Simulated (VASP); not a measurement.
# Si4Cl (P-3m1) in VASP: single point with PBE

Aim: the single point of Si4Cl with PBE.

Everything below comes from runs of VASP 6.6.1. Logs are shortened: lines on timing, memory, paths and dates and some standing lists are left out, and cuts for length are marked.

## Step 1: The cell of the first run

The structure is trigonal, space group P-3m1 (No. 164). The conventional cell has a = 3.889 Å, b = 3.889 Å, c = 17.644 Å, α = 90.00°, β = 90.00°, γ = 120.00°. Within 2.8 Å of Si (site symmetry 3m) lie 1 Cl at 2.08 Å and 3 Si at 2.37 Å. Within 3.1 Å of Si (site symmetry 3m) lie 4 Si at 2.37 to 2.38 Å. Si (site symmetry 3m) has 4 Si at 2.37 Å within 3.1 Å. Within 3.1 Å of Si (site symmetry 3m) lie 4 Si at 2.37 to 2.38 Å. Within 2.8 Å of Cl (site symmetry 3m) lie 1 Si at 2.08 Å.

## Step 2: Single point, PBE

INCAR reads:

```
SYSTEM = Si4Cl
PREC = Accurate
ENCUT = 500
EDIFF = 1E-6
ISMEAR = 0
SIGMA = 0.2
LREAL = .False.
LASPH = .True.
NELM = 120
ALGO = Normal
ISIF = 2
LWAVE = .False.
LCHARG = .False.
GGA = PE
NBANDS = 34
GGA_COMPAT = .False.
```

KPOINTS reads:

```
Automatic mesh
0
Gamma
  5 5 1
  0 0 0
```

POSCAR reads:

```
Si4Cl
1.0
    3.8887632276      0.0000000000      0.0000000000
   -1.9443816138      3.3677677444      0.0000000000
    0.0000000000      0.0000000000     17.6440795445
Si Cl
8 2
Direct
    0.3333333333      0.6666666667      0.7115846457
    0.6666666667      0.3333333333      0.2884153543
    0.6666666667      0.3333333333      0.8889500873
    0.6666666667      0.3333333333      0.7545925575
    0.0000000000      0.0000000000      0.0670335061
    0.0000000000      0.0000000000      0.9329664939
    0.3333333333      0.6666666667      0.1110499127
    0.3333333333      0.6666666667      0.2454074425
    0.3333333333      0.6666666667      0.5937249292
    0.6666666667      0.3333333333      0.4062750708
```

Potentials or basis: VASP PAW PBE potentials, release 64 (Si, Cl).

Launch:

```
cat potpaw_PBE.64/Si/POTCAR potpaw_PBE.64/Cl/POTCAR > POTCAR
mpirun -np 1 vasp_std > vasp.out
```

OUTCAR:

```text
SYSTEM = Si4Cl
   PREC = Accurate
   ENCUT = 500
   EDIFF = 1E-6
   ISMEAR = 0
   LREAL = .False.
   LASPH = .True.
   NELM = 120
   ISIF = 2
   GGA = PE

 ion  position               nearest neighbor table
   1  0.333  0.667  0.712-   9 2.08   4 2.37   4 2.37   4 2.37
   2  0.667  0.333  0.288-  10 2.08   8 2.37   8 2.37   8 2.37
   3  0.667  0.333  0.889-   4 2.37   6 2.38   6 2.38   6 2.38
   4  0.667  0.333  0.755-   1 2.37   1 2.37   1 2.37   3 2.37
   5  0.000  0.000  0.067-   6 2.37   7 2.38   7 2.38   7 2.38
   6  0.000  0.000  0.933-   5 2.37   3 2.38   3 2.38   3 2.38
   7  0.333  0.667  0.111-   8 2.37   5 2.38   5 2.38   5 2.38
   8  0.333  0.667  0.245-   2 2.37   2 2.37   2 2.37   7 2.37
   9  0.333  0.667  0.594-   1 2.08
  10  0.667  0.333  0.406-   2 2.08

  LATTYP: Found a hexagonal cell.
 ALAT       =     3.8887632276
 C/A-ratio  =     4.5371956357

  Lattice vectors:

 A1 = (   3.8887632276,   0.0000000000,   0.0000000000)
 A2 = (  -1.9443816138,   3.3677677444,   0.0000000000)
 A3 = (   0.0000000000,   0.0000000000,  17.6440795445)

Analysis of symmetry for initial positions (statically):
=====================================================================
 Subroutine PRICEL returns:
 Original cell was already a primitive cell.

 Routine SETGRP: Setting up the symmetry group for a
 hexagonal supercell.

 Subroutine GETGRP returns: Found 12 space group operations
 (whereof 12 operations were pure point group operations)
 out of a pool of 24 trial point group operations.

The static configuration has the point symmetry D_3d.

Analysis of symmetry for dynamics (positions and initial velocities):
=====================================================================
 Subroutine PRICEL returns:
 Original cell was already a primitive cell.

 Routine SETGRP: Setting up the symmetry group for a
 hexagonal supercell.

 Subroutine GETGRP returns: Found 12 space group operations
 (whereof 12 operations were pure point group operations)
 out of a pool of 24 trial point group operations.

The dynamic configuration has the point symmetry D_3d.

 Subroutine INISYM returns: Found 12 space group operations
 (whereof 12 operations are pure point group operations),
 and found     1 'primitive' translations

----------------------------------------------------------------------------------------

                                     Primitive cell

  volume of cell :     231.0748

  direct lattice vectors                    reciprocal lattice vectors
     3.888763228  0.000000000  0.000000000     0.257151166  0.148466295  0.000000000
    -1.944381614  3.367767744  0.000000000     0.000000000  0.296932590  0.000000000
     0.000000000  0.000000000 17.644079544     0.000000000  0.000000000  0.056676235

  length of vectors
     3.888763228  3.888763228 17.644079544     0.296932590  0.296932590  0.056676235

  position of ions in fractional coordinates (direct lattice)
     0.333333333  0.666666667  0.711584646
     0.666666667  0.333333333  0.288415354
     0.666666667  0.333333333  0.888950087
     0.666666667  0.333333333  0.754592557
     0.000000000  0.000000000  0.067033506
     0.000000000  0.000000000  0.932966494
     0.333333333  0.666666667  0.111049913
     0.333333333  0.666666667  0.245407443
     0.333333333  0.666666667  0.593724929
     0.666666667  0.333333333  0.406275071

  ion indices of the primitive-cell ions
   primitive index   ion index
                 1           1
                 2           2
                 3           3
                 4           4
                 5           5
                 6           6
                 7           7
                 8           8
                 9           9
                10          10

----------------------------------------------------------------------------------------

 KPOINTS: Automatic mesh

Automatic generation of k-mesh.
 Grid dimensions read from file:
 generate k-points for:    5    5    1

 Generating k-lattice:

  Cartesian coordinates                     Fractional coordinates (reciprocal lattice)
     0.051430233  0.029693259  0.000000000     0.200000000  0.000000000  0.000000000
     0.000000000  0.059386518  0.000000000     0.000000000  0.200000000  0.000000000
     0.000000000  0.000000000  0.056676235     0.000000000  0.000000000  1.000000000

  Length of vectors
     0.059386518  0.059386518  0.056676235

  Shift w.r.t. Gamma in fractional coordinates (k-lattice)
     0.000000000  0.000000000  0.000000000

 Subroutine IBZKPT returns following result:
 ===========================================

 Found      5 irreducible k-points:

 Following reciprocal coordinates:
            Coordinates               Weight
  0.000000  0.000000  0.000000      1.000000
  0.200000 -0.000000  0.000000      6.000000
  0.400000 -0.000000  0.000000      6.000000
  0.200000  0.200000  0.000000      6.000000
  0.400000  0.200000  0.000000      6.000000
   k-points           NKPTS =      5   k-points in BZ     NKDIM =      5   number of bands    NBANDS=     34
   number of dos      NEDOS =    301   number of ions     NIONS =     10
   total plane-waves  NPLWV = 109760
   dimension x,y,z NGX =    28 NGY =   28 NGZ =  140
   dimension x,y,z NGXF=    56 NGYF=   56 NGZF=  280
   ions per type =               8   2
   NGX,Y,Z   is equivalent  to a cutoff of  11.97, 11.97, 13.19 a.u.
   NGXF,Y,Z  is equivalent  to a cutoff of  23.94, 23.94, 26.38 a.u.
 SYSTEM =  Si4Cl
   PREC   = accura    normal or accurate (medium, high low for compatibility)
   ISTART =      0    job   : 0-new  1-cont  2-samecut
   ICHARG =      2    charge: 1-file 2-atom 10-const
   ISPIN  =      1    spin polarized calculation?
   LNONCOLLINEAR =      F non collinear calculations
   LSORBIT =      F    spin-orbit coupling
   LASPH  =      T    aspherical Exc in radial PAW
   ENCUT  =  500.0 eV  36.75 Ry    6.06 a.u.   7.09  7.09 32.17*2*pi/ulx,y,z
   NELM   =    120;   NELMIN=  2; NELMDL= -5     # of ELM steps
   EDIFF  = 0.1E-05   stopping-criterion for ELM
   LREAL  =      F    real-space projection
   EDIFFG = 0.1E-04   stopping-criterion for IOM
   NSW    =      0    number of steps for IOM
   IBRION =     -1    ionic relax: 0-MD 1-quasi-New 2-CG
   NFREE  =      0    steps in history (QN), initial steepest desc. (CG)
   ISIF   =      2    stress and relaxation
   ISYM   =      2    0-nonsym 1-usesym 2-fastsym
   POTIM  = 0.5000    time-step for ionic-motion
   TEBEG  =    0.0;   TEEND  =   0.0 temperature during run
   PSTRESS=    0.0 pullay stress
   NELECT =      46.0000    total number of electrons
   NUPDOWN=      -1.0000    fix difference up-down
   EMIN   =  10.00;   EMAX   =-10.00  energy-range for DOS
   EFERMI =   0.00;   METHOD = LEGACY
   ISMEAR =     0;   SIGMA  =   0.20  broadening in eV -4-tet -1-fermi 0-gaus
   EFERMI_NEDOS =   21; number of points for ismear=-14 and -15
   IALGO  =     38    algorithm
   IMIX   =      4    mixing-type and parameters
     AMIX     =   0.40;   BMIX     =  1.00
     AMIX_MAG =   1.60;   BMIX_MAG =  1.00
  volume/ion in A,a.u.               =      23.11       155.94
  Fermi-wavevector in a.u.,A,eV,Ry     =   0.955894  1.806378 12.432106  0.913734
  Thomas-Fermi vector in A             =   2.084773
   LORBIT       =      0    0 simple, 1 ext, 2 COOP (PROOUT), +10 PAW based schemes
   GGA     = PE    functional components
   LHFCALC =     F    Hartree Fock is set to
   AEXX    =    0.0000 exact exchange contribution
   IVDW    =     0    specifies the selected vdW correction
   LEPSILON=     F    determine dielectric tensor
   LRPA    =     F    only Hartree local field effects (RPA)
 non-spin polarized calculation
 Gauss-broadening in eV      SIGMA  =   0.20
  energy-cutoff  :      500.00
  volume of cell :      231.07
 maximum number of plane-waves:      5911
   NGX = 15   NGY = 15   NGZ = 65

 number of electron      45.9999999 magnetization

 Free energy of the ion-electron system (eV)
  ---------------------------------------------------
  ext. energy  EPLUGINS =         0.00000000
  ---------------------------------------------------
  free energy    TOTEN  =       -49.69622242 eV

  energy without entropy =      -49.69607470  energy(sigma->0) =      -49.69614856

 E-fermi :   4.2496     XC(G=0):  -8.6316

 val. band max:        3.8092207988   @ k =   0.0000   0.0000   0.0000
 cond. band min:       4.7339465224   @ k =   0.4000  -0.0000   0.0000
 fundamental gap:      0.9247257236
 Fermi energy:         4.2496211731

 k-point     1 :       0.0000    0.0000    0.0000
  band No.  band energies     occupation
      1     -11.8535      2.00000
      2     -11.7887      2.00000
      3      -7.7372      2.00000
      4      -7.2093      2.00000
      5      -6.5020      2.00000
      6      -5.8381      2.00000
[... 26 lines left out ...]
     33       7.2258      0.00000
     34       7.2290      0.00000

 k-point     2 :       0.2000   -0.0000    0.0000
  band No.  band energies     occupation
      1     -11.7753      2.00000
      2     -11.7204      2.00000
      3      -7.2955      2.00000
      4      -6.7843      2.00000
      5      -6.0898      2.00000
      6      -5.4175      2.00000
[... 26 lines left out ...]
     33       8.2550      0.00000
     34       8.5273      0.00000

 k-point     3 :       0.4000   -0.0000    0.0000
  band No.  band energies     occupation
      1     -11.6399      2.00000
      2     -11.6107      2.00000
      3      -6.0833      2.00000
      4      -5.6516      2.00000
      5      -5.0444      2.00000
      6      -4.3859      2.00000
[... 26 lines left out ...]
     33       9.0727      0.00000
     34       9.1431      0.00000

 k-point     4 :       0.2000    0.2000    0.0000
  band No.  band energies     occupation
      1     -11.6675      2.00000
      2     -11.6312      2.00000
      3      -6.4510      2.00000
      4      -5.9800      2.00000
      5      -5.3216      2.00000
      6      -4.6342      2.00000
[... 26 lines left out ...]
     33       8.3945      0.00000
     34       8.6764      0.00000

 k-point     5 :       0.4000    0.2000    0.0000
  band No.  band energies     occupation
      1     -11.5937      2.00000
      2     -11.5804      2.00000
      3      -5.2587      2.00000
      4      -5.0189      2.00000
      5      -4.6293      2.00000
      6      -3.9947      2.00000
[... 26 lines left out ...]
     33       8.6066      0.00000
     34       9.2513      0.00000

------------------------ aborting loop because EDIFF is reached ----------------------------------------

  FORCE on cell =-STRESS in cart. coord.  units (eV):
  Direction    XX          YY          ZZ          XY          YZ          ZX
  --------------------------------------------------------------------------------------
  -------------------------------------------------------------------------------------
  Total       -0.1395831     -0.1395831     -0.2478569      0.0000000      0.0000000     -0.0000000
  in kB       -0.9678112     -0.9678112     -1.7185373      0.0000000      0.0000000     -0.0000000
  external PRESSURE =      -1.2180532 kB  Pullay stress =       0.0000000 kB

 VOLUME and BASIS-vectors are now :
 -----------------------------------------------------------------------------
  energy-cutoff  :      500.00
  volume of cell :      231.07
      direct lattice vectors                 reciprocal lattice vectors
     3.888763228  0.000000000  0.000000000     0.257151166  0.148466295  0.000000000
    -1.944381614  3.367767744  0.000000000     0.000000000  0.296932590  0.000000000
     0.000000000  0.000000000 17.644079544     0.000000000  0.000000000  0.056676235

 POSITION                                       TOTAL-FORCE (eV/Angst)
 -----------------------------------------------------------------------------------
     -0.00000      2.24518     12.55526         0.000000     -0.000000     -0.082185
      1.94438      1.12259      5.08882        -0.000000     -0.000000      0.082185
      1.94438      1.12259     15.68471         0.000000     -0.000000     -0.014752
      1.94438      1.12259     13.31409        -0.000000     -0.000000      0.014350
      0.00000      0.00000      1.18274         0.000000     -0.000000     -0.011579
      0.00000      0.00000     16.46134         0.000000     -0.000000      0.011579
     -0.00000      2.24518      1.95937        -0.000000      0.000000      0.014752
     -0.00000      2.24518      4.32999         0.000000      0.000000     -0.014350
     -0.00000      2.24518     10.47573         0.000000      0.000000      0.084028
      1.94438      1.12259      7.16835         0.000000      0.000000     -0.084028
 -----------------------------------------------------------------------------------
    total drift:                                0.000000     -0.000000     -0.000000

  FREE ENERGIE OF THE ION-ELECTRON SYSTEM (eV)
  ---------------------------------------------------
  free  energy   TOTEN  =       -49.6962224170 eV

  energy  without entropy=      -49.6960747016  energy(sigma->0) =      -49.69614856
```

It took 45 s on 1 thread of Intel Xeon 8481C, shared host; peak memory 0.31 GiB.

What came out:

- Free energy: -49.6962 eV
- Pressure: -0.1 GPa
- Largest force: 0.084 eV/Å
- Band gap on the k mesh: 0.92 eV (least direct gap 1.44 eV)

Forces in eV/Å, atoms in the order of the input:
```
Si   0.000  0.000 -0.082
Si   0.000  0.000  0.082
Si   0.000  0.000 -0.015
Si   0.000  0.000  0.014
Si   0.000  0.000 -0.012
Si   0.000  0.000  0.012
Si   0.000  0.000  0.015
Si   0.000  0.000 -0.014
Cl   0.000  0.000  0.084
Cl   0.000  0.000 -0.084
```

Levels at points of the mesh, in eV from the valence-band top:
```csv
k point,band 19,band 20,band 21,band 22,band 23,band 24,band 25,band 26,band 27,band 28
"(0.00, 0.00, 0.00)",-0.70,-0.24,-0.24,0.00,0.00,1.44,1.61,1.97,2.35,2.88
```

Caveat: this functional lacks dispersion, which binds layers or chains, so the pressure and a relaxed spacing across them are unreliable. A k mesh can miss the band edges.
